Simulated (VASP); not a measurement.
A run of VASP 6.6.1 is set up as follows.

INCAR

```
SYSTEM = Al
PREC = Accurate
ENCUT = 400
EDIFF = 1E-8
ISMEAR = -1
SIGMA = 0.05
LREAL = .False.
LASPH = .True.
NELM = 120
ALGO = Normal
ISIF = 2
LWAVE = .False.
LCHARG = .False.
GGA = PE
LEFG = .True.
NBANDS = 8
GGA_COMPAT = .False.
```

File KPOINTS:

```
regular mesh
0
Gamma
  14 14 14
  0 0 0
```

File POSCAR:

```
Al
1.0
    0.0000000000      2.0239800000      2.0644596000
    2.0239800000      0.0000000000      2.0644596000
    2.0239800000      2.0239800000      0.0000000000
Al
1
Direct
    0.0000000000      0.0000000000      0.0000000000
```

Potentials or basis: VASP PAW PBE potentials, release 64 (Al).

Launch:

```bash
$ cat potpaw_PBE.64/Al/POTCAR > POTCAR
$ mpirun -np 1 vasp_std > vasp.out
```

(1) Predict the band gap on the k mesh.

(2) Estimate the pressure.

Results:

(1) zero (an odd number of electrons rules out a gap without spin polarisation).

(2) -2.0 GPa.

Caveat: the cell differs from its parent crystal (zz strain of +2 %); without QUAD_EFG the Cq values of the log hold for a quadrupole moment of 1 mb, not for the nuclei.

The VASP run behind this took 20 s of wall time on one MPI rank of AMD EPYC 7R13 (Zen 3). The host was shared with other jobs.
